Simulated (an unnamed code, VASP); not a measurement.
Hf3AlN4: VASP beside the unnamed code

Contents of INCAR:

```
  PREC = Accurate
  ENCUT = 600
  EDIFF = 1E-6
  ISMEAR = 0
  SIGMA = 0.1
  LREAL = F
  LASPH = T
  NELM = 60
  ALGO = Normal
  ISIF = 3
  LWAVE = F
  LCHARG = F
  GGA = PE
  IBRION = 2
  NSW = 90
  EDIFFG = -0.04
```

KPOINTS

```
regular mesh
0
Gamma
  6 6 2
```

Contents of POSCAR:

```
Hf3AlN4
1.0
    3.4453365000      0.0000000000      0.0000000000
    0.0000000000      3.4453365000      0.0000000000
    0.0000000000      0.0000000000      9.7448832200
Hf Al N
3 1 4
Direct
    0.0000000000      0.0000000000      0.7500000000
    0.0000000000      0.0000000000      0.2500000000
    0.5000000000      0.5000000000      0.5000000000
    0.5000000000      0.5000000000      0.0000000000
    0.0000000000      0.0000000000      0.0000000000
    0.5000000000      0.5000000000      0.2500000000
    0.0000000000      0.0000000000      0.5000000000
    0.5000000000      0.5000000000      0.7500000000
```

Input for the unnamed code:

```yaml
crystal:
  lattice:
    - [3.4453365, 0.0, 0.0]
    - [0.0, 3.4453365, 0.0]
    - [0.0, 0.0, 9.74488322]
  atoms:
    - { symbol: Hf, position: [0.0, 0.0, 0.75] }
    - { symbol: Hf, position: [0.0, 0.0, 0.25] }
    - { symbol: Hf, position: [0.5, 0.5, 0.5] }
    - { symbol: Al, position: [0.5, 0.5, 0.0] }
    - { symbol: "N", position: [0.0, 0.0, 0.0] }
    - { symbol: "N", position: [0.5, 0.5, 0.25] }
    - { symbol: "N", position: [0.0, 0.0, 0.5] }
    - { symbol: "N", position: [0.5, 0.5, 0.75] }
basis:
  ecutwfc: 420
kpoints:
  mp_grid: { grid: [6, 6, 2] }
hamiltonian:
  xc: pbe
scf:
  occupations: { method: gaussian, width: 0.1 }
  lower_state_search: "off"
output:
  forces: true
  stress: true
  eigenvalues: true
relax:
  adjacent_minimum: "off"
  f_tol: 0.04
  max_steps: 70
  cell: { stress_tol: 0.4 }
```

Alike in both runs: task relaxation of cell and atoms; functional PBE; k mesh 6 × 6 × 2; occupations gaussian, width 0.1 eV; no spin polarisation.

|  | VASP | unnamed code |
| --- | --- | --- |
| version | VASP 6.6.1 | unnamed code |
| potentials or method | VASP PAW PBE potentials, release 64 (Hf_pv, Al, N), cutoff 600 eV | scalar-relativistic, plane waves, PAW |
| valence electrons in the cell | 53 | 101 |

VASP gave:

| Item | Value |
| --- | --- |
| gap on the k mesh at the Fermi level, each at its own relaxed structure (eV) | none |
| relaxed volume (Å³/atom) | 11.06 |
| relaxed cell length with the largest relative difference (Å) | 8.858 |

Q: Estimate the unnamed code's values.

A: gap on the k mesh at the Fermi level, each at its own relaxed structure (eV): none; relaxed volume (Å³/atom): 11.15; relaxed cell length with the largest relative difference (Å): 8.888.

A gap of «none» marks a metal or a gap that the smearing closes. VASP's potentials hold 53 valence electrons a cell and the unnamed code's 101, so a difference there can come from the potentials and not from the codes.

Neither program's run includes spin-orbit coupling. Noted on VASP's run: the volume moved by over 15 %.

How long it took:

|  | VASP | unnamed code |
| --- | --- | --- |
| wall time | not given | 107 s |
| run on | 1 core | 1 thread |
| processor | Intel Xeon Platinum 8375C (Ice Lake) | Intel Xeon Platinum 8259CL (Skylake/Cascade Lake) |
| launch command | `mpirun -np 1 vasp_std > vasp.out` | `dft run input.yaml --threads 1 --pin off --max-ram 2560MiB --backend cpu --events-out ev --progress --plain --runs-dir out` |

Each time is that of a single run on a host shared with other jobs, which can slow it. The unnamed code's time covers its whole relaxation, of 10 steps. The unnamed code was a development build. These times show the scale of the cost.
